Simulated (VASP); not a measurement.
# Ag in VASP: single point with PBE

Aim: the single point of Ag with PBE.

Program: VASP 6.6.1. These are calculated values, not measurements. Logs are shortened: lines on timing, memory, paths and dates and some standing lists are left out, and cuts for length are marked.

## Step 1: The cell of the first run

The cell holds a sublattice, 1 atom: a = 3.890 Å, b = 3.890 Å, c = 3.890 Å, α = 90.00°, β = 90.00°, γ = 90.00°.

## Step 2: Single point, PBE

INCAR

```
SYSTEM = Ag
PREC = Accurate ; ENCUT = 400
EDIFF = 1E-6 ; ISMEAR = 0
SIGMA = 0.1 ; LREAL = .FALSE.
LASPH = .TRUE. ; NELM = 120
ALGO = Normal ; ISIF = 2
LWAVE = .FALSE. ; LCHARG = .TRUE.
GGA = PE ; LELF = .TRUE.
LVHAR = .TRUE. ; NBANDS = 12
GGA_COMPAT = .FALSE.
```

KPOINTS

```
regular mesh
0
G
  6 6 6
  0 0 0
```

POSCAR

```
Ag
1.0
    3.8900000000      0.0000000000      0.0000000000
    0.0000000000      3.8900000000      0.0000000000
    0.0000000000      0.0000000000      3.8900000000
Ag
1
Direct
    0.0000000000      0.0000000000      0.0000000000
```

Potentials or basis: VASP PAW PBE potentials, release 64 (Ag).

On the command line:

```sh
$ cat potpaw_PBE.64/Ag/POTCAR > POTCAR
$ mpirun -np 1 vasp_std > vasp.out
```

OUTCAR:

```text
SYSTEM = Ag
   PREC = Accurate
   ENCUT = 400
   EDIFF = 1E-6
   ISMEAR = 0
   LREAL = .FALSE.
   LASPH = .TRUE.
   NELM = 120
   ISIF = 2
   GGA = PE

 ion  position               nearest neighbor table
   1  0.000  0.000  0.000-

  LATTYP: Found a simple cubic cell.
 ALAT       =     3.8900000000

  Lattice vectors:

 A1 = (   3.8900000000,   0.0000000000,   0.0000000000)
 A2 = (   0.0000000000,   3.8900000000,   0.0000000000)
 A3 = (   0.0000000000,   0.0000000000,   3.8900000000)

Analysis of symmetry for initial positions (statically):
=====================================================================
 Subroutine PRICEL returns:
 Original cell was already a primitive cell.

 Routine SETGRP: Setting up the symmetry group for a
 simple cubic supercell.

 Subroutine GETGRP returns: Found 48 space group operations
 (whereof 48 operations were pure point group operations)
 out of a pool of 48 trial point group operations.

The static configuration has the point symmetry O_h .

Analysis of symmetry for dynamics (positions and initial velocities):
=====================================================================
 Subroutine PRICEL returns:
 Original cell was already a primitive cell.

 Routine SETGRP: Setting up the symmetry group for a
 simple cubic supercell.

 Subroutine GETGRP returns: Found 48 space group operations
 (whereof 48 operations were pure point group operations)
 out of a pool of 48 trial point group operations.

The dynamic configuration has the point symmetry O_h .

 Subroutine INISYM returns: Found 48 space group operations
 (whereof 48 operations are pure point group operations),
 and found     1 'primitive' translations

----------------------------------------------------------------------------------------

                                     Primitive cell

  volume of cell :      58.8639

  direct lattice vectors                    reciprocal lattice vectors
     3.890000000  0.000000000  0.000000000     0.257069409  0.000000000  0.000000000
     0.000000000  3.890000000  0.000000000     0.000000000  0.257069409  0.000000000
     0.000000000  0.000000000  3.890000000     0.000000000  0.000000000  0.257069409

  length of vectors
     3.890000000  3.890000000  3.890000000     0.257069409  0.257069409  0.257069409

  position of ions in fractional coordinates (direct lattice)
     0.000000000  0.000000000  0.000000000

  ion indices of the primitive-cell ions
   primitive index   ion index
                 1           1

----------------------------------------------------------------------------------------

 KPOINTS: regular mesh

Automatic generation of k-mesh.
 Grid dimensions read from file:
 generate k-points for:    6    6    6

 Generating k-lattice:

  Cartesian coordinates                     Fractional coordinates (reciprocal lattice)
     0.042844901  0.000000000  0.000000000     0.166666667  0.000000000  0.000000000
     0.000000000  0.042844901  0.000000000     0.000000000  0.166666667  0.000000000
     0.000000000  0.000000000  0.042844901     0.000000000  0.000000000  0.166666667

  Length of vectors
     0.042844901  0.042844901  0.042844901

  Shift w.r.t. Gamma in fractional coordinates (k-lattice)
     0.000000000  0.000000000  0.000000000

 Subroutine IBZKPT returns following result:
 ===========================================

 Found     20 irreducible k-points:

 Following reciprocal coordinates:
            Coordinates               Weight
  0.000000  0.000000  0.000000      1.000000
  0.166667  0.000000  0.000000      6.000000
  0.333333  0.000000  0.000000      6.000000
  0.500000  0.000000  0.000000      3.000000
  0.166667  0.166667  0.000000     12.000000
  0.333333  0.166667  0.000000     24.000000
[... 12 lines left out ...]
  0.500000  0.500000  0.333333      6.000000
  0.500000  0.500000  0.500000      1.000000
   k-points           NKPTS =     20   k-points in BZ     NKDIM =     20   number of bands    NBANDS=     12
   number of dos      NEDOS =    301   number of ions     NIONS =      1
   total plane-waves  NPLWV =  21952
   dimension x,y,z NGX =    28 NGY =   28 NGZ =   28
   dimension x,y,z NGXF=    56 NGYF=   56 NGZF=   56
   ions per type =               1
   NGX,Y,Z   is equivalent  to a cutoff of  11.97, 11.97, 11.97 a.u.
   NGXF,Y,Z  is equivalent  to a cutoff of  23.93, 23.93, 23.93 a.u.
 SYSTEM =  Ag
   PREC   = accura    normal or accurate (medium, high low for compatibility)
   ISTART =      0    job   : 0-new  1-cont  2-samecut
   ICHARG =      2    charge: 1-file 2-atom 10-const
   ISPIN  =      1    spin polarized calculation?
   LNONCOLLINEAR =      F non collinear calculations
   LSORBIT =      F    spin-orbit coupling
   LASPH  =      T    aspherical Exc in radial PAW
   ENCUT  =  400.0 eV  29.40 Ry    5.42 a.u.   6.34  6.34  6.34*2*pi/ulx,y,z
   NELM   =    120;   NELMIN=  2; NELMDL= -5     # of ELM steps
   EDIFF  = 0.1E-05   stopping-criterion for ELM
   LREAL  =      F    real-space projection
   EDIFFG = 0.1E-04   stopping-criterion for IOM
   NSW    =      0    number of steps for IOM
   IBRION =     -1    ionic relax: 0-MD 1-quasi-New 2-CG
   NFREE  =      0    steps in history (QN), initial steepest desc. (CG)
   ISIF   =      2    stress and relaxation
   ISYM   =      2    0-nonsym 1-usesym 2-fastsym
   POTIM  = 0.5000    time-step for ionic-motion
   TEBEG  =    0.0;   TEEND  =   0.0 temperature during run
   PSTRESS=    0.0 pullay stress
   NELECT =      11.0000    total number of electrons
   NUPDOWN=      -1.0000    fix difference up-down
   EMIN   =  10.00;   EMAX   =-10.00  energy-range for DOS
   EFERMI =   0.00;   METHOD = LEGACY
   ISMEAR =     0;   SIGMA  =   0.10  broadening in eV -4-tet -1-fermi 0-gaus
   EFERMI_NEDOS =   21; number of points for ismear=-14 and -15
   IALGO  =     38    algorithm
   IMIX   =      4    mixing-type and parameters
     AMIX     =   0.40;   BMIX     =  1.00
     AMIX_MAG =   1.60;   BMIX_MAG =  1.00
  volume/ion in A,a.u.               =      58.86       397.23
  Fermi-wavevector in a.u.,A,eV,Ry     =   0.935957  1.768703 11.918927  0.876016
  Thomas-Fermi vector in A             =   2.062918
   LORBIT       =      0    0 simple, 1 ext, 2 COOP (PROOUT), +10 PAW based schemes
   GGA     = PE    functional components
   LHFCALC =     F    Hartree Fock is set to
   AEXX    =    0.0000 exact exchange contribution
   IVDW    =     0    specifies the selected vdW correction
   LEPSILON=     F    determine dielectric tensor
   LRPA    =     F    only Hartree local field effects (RPA)
 non-spin polarized calculation
 Gauss-broadening in eV      SIGMA  =   0.10
  energy-cutoff  :      400.00
  volume of cell :       58.86
 maximum number of plane-waves:      1081
 NGX is ok and might be reduce to    28
   NGX = 13   NGY = 13   NGZ = 13

 number of electron      11.0000009 magnetization

 Free energy of the ion-electron system (eV)
  ---------------------------------------------------
  ext. energy  EPLUGINS =         0.00000000
  ---------------------------------------------------
  free energy    TOTEN  =        -0.99538062 eV

  energy without entropy =       -0.99065776  energy(sigma->0) =       -0.99301919

 E-fermi :  -0.7680     XC(G=0):  -6.2738

 val. band max:       -0.8385798936   @ k =   0.5000   0.1667   0.0000
 cond. band min:      -0.6693615974   @ k =   0.3333   0.3333   0.1667
 fundamental gap:      0.1692182962
 Fermi energy:        -0.7680334425

 k-point     1 :       0.0000    0.0000    0.0000
  band No.  band energies     occupation
      1      -4.1594      2.00000
      2      -4.1594      2.00000
      3      -3.7606      2.00000
      4      -3.7606      2.00000
      5      -3.7606      2.00000
      6      -3.0916      2.00000
      7       6.9552      0.00000
      8       6.9552      0.00000
      9       6.9552      0.00000
     10       8.8063      0.00000
     11       9.5051      0.00000
     12       9.5051      0.00000

 k-point     2 :       0.1667    0.0000    0.0000
  band No.  band energies     occupation
      1      -4.1514      2.00000
      2      -4.0985      2.00000
      3      -3.7903      2.00000
      4      -3.7903      2.00000
      5      -3.7582      2.00000
      6      -2.8124      2.00000
      7       4.7167      0.00000
      8       7.2520      0.00000
      9       7.2520      0.00000
     10       9.2287      0.00000
     11       9.7058      0.00000
     12      11.9661      0.00000

 k-point     3 :       0.3333    0.0000    0.0000
  band No.  band energies     occupation
      1      -4.1355      2.00000
      2      -3.9986      2.00000
      3      -3.8482      2.00000
      4      -3.8482      2.00000
      5      -3.7532      2.00000
      6      -1.9648      2.00000
      7       2.1700      0.00000
      8       8.0120      0.00000
      9       8.0120      0.00000
     10       9.8730      0.00000
     11      10.3190      0.00000
     12      12.9368      0.00000
[... 226 lines left out ...]
 k-point    19 :       0.5000    0.5000    0.3333
  band No.  band energies     occupation
      1      -4.0488      2.00000
      2      -3.9954      2.00000
      3      -3.9954      2.00000
      4      -3.7363      2.00000
      5      -3.6392      2.00000
      6       1.7392      0.00000
      7       3.3970      0.00000
      8       3.3970      0.00000
      9       5.5835      0.00000
     10       6.1950      0.00000
     11       8.3811      0.00000
     12       8.3811      0.00000

 k-point    20 :       0.5000    0.5000    0.5000
  band No.  band energies     occupation
      1      -4.0381      2.00000
      2      -4.0381      2.00000
      3      -4.0381      2.00000
      4      -3.6374      2.00000
      5      -3.6374      2.00000
      6       2.6800      0.00000
      7       3.9406      0.00000
      8       3.9406      0.00000
      9       3.9406      0.00000
     10       7.3648      0.00000
     11       7.3648      0.00000
     12       7.3648      0.00000

------------------------ aborting loop because EDIFF is reached ----------------------------------------

  FORCE on cell =-STRESS in cart. coord.  units (eV):
  Direction    XX          YY          ZZ          XY          YZ          ZX
  --------------------------------------------------------------------------------------
  -------------------------------------------------------------------------------------
  Total       -1.2677028     -1.2677028     -1.2677028      0.0000000      0.0000000     -0.0000000
  in kB      -34.5047776    -34.5047776    -34.5047776      0.0000000      0.0000000     -0.0000000
  external PRESSURE =     -34.5047776 kB  Pullay stress =       0.0000000 kB

 VOLUME and BASIS-vectors are now :
 -----------------------------------------------------------------------------
  energy-cutoff  :      400.00
  volume of cell :       58.86
      direct lattice vectors                 reciprocal lattice vectors
     3.890000000  0.000000000  0.000000000     0.257069409  0.000000000  0.000000000
     0.000000000  3.890000000  0.000000000     0.000000000  0.257069409  0.000000000
     0.000000000  0.000000000  3.890000000     0.000000000  0.000000000  0.257069409

 POSITION                                       TOTAL-FORCE (eV/Angst)
 -----------------------------------------------------------------------------------
      0.00000      0.00000      0.00000         0.000000      0.000000      0.000000
 -----------------------------------------------------------------------------------
    total drift:                               -0.000000     -0.000000     -0.000000

  FREE ENERGIE OF THE ION-ELECTRON SYSTEM (eV)
  ---------------------------------------------------
  free  energy   TOTEN  =        -0.9953806204 eV

  energy  without entropy=       -0.9906577624  energy(sigma->0) =       -0.99301919
```

Run time: 16 s. Hardware: 1 thread of Intel Xeon 8259CL, shared host; peak memory 0.15 GiB.

What came out:

- Free energy: -0.9954 eV
- Pressure: -3.5 GPa
